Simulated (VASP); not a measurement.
Here is a VASP 6.6.1 calculation.

POSCAR

```
WSe2
1.0
    3.3144223569      0.0000000000      0.0000000000
   -1.6572111784      2.8703739599      0.0000000000
    0.0000000000      0.0000000000     31.2377754424
W Se
1 2
Direct
    0.3333333333      0.6666666667      0.2881127056
    0.6666666667      0.3333333333      0.3412818181
    0.6666666667      0.3333333333      0.2349435931
```

The input INCAR.step1:

```
SYSTEM = WSe2
PREC = Accurate
ENCUT = 520
ISMEAR = 0
SIGMA = 0.01
LREAL = .False.
LASPH = .True.
NELM = 80
LDIPOL = .True.
IDIPOL = 3
DIPOL = 0.5 0.5 0.288
NBANDS = 20
GGA = PE
ALGO = Normal
EDIFF = 1E-4
LWAVE = .True.
LCHARG = .False.
```

INCAR.step2

```
SYSTEM = WSe2
PREC = Accurate
ENCUT = 520
EDIFF = 1E-7
ISMEAR = 0
SIGMA = 0.01
LREAL = .False.
LASPH = .True.
NELM = 80
ALGO = Normal
ISIF = 2
LWAVE = .False.
LCHARG = .True.
LDIPOL = .True.
IDIPOL = 3
DIPOL = 0.5 0.5 0.288
METAGGA = R2SCAN
LMIXTAU = .True.
LELF = .True.
LVHAR = .True.
LVACPOTAV = .True.
NBANDS = 20
ISTART = 1
```

The input KPOINTS:

```
Automatic mesh
0
Gamma
  12 12 1
  0 0 0
```

Potentials or basis: VASP PAW PBE potentials, release 64 (W_sv, Se).

Launch:

```console
$ cat potpaw_PBE.64/W_sv/POTCAR potpaw_PBE.64/Se/POTCAR > POTCAR
$ cp INCAR.step1 INCAR
$ mpirun -np 1 vasp_std > vasp.out
$ cp INCAR.step2 INCAR
$ mpirun -np 1 vasp_std > vasp.out
```

Problem. Estimate the ionisation potential of the upper face.

Solution. 5.33 eV.

Problem. Predict the largest force.

Solution. 0.045 eV/Å.

Forces in eV/Å, atoms in the order of the input:
```
W    0.000  0.000  0.000
Se   0.000  0.000  0.045
Se   0.000  0.000 -0.045
```

Caveat: the PAW data sets were made with another functional, which shifts forces and pressure a little.

The r2SCAN single point behind this (3 atoms in its input) needed 20 min (wall time) on one MPI rank of Intel Xeon 6975P-C. The host was shared with other jobs, which can slow a run.
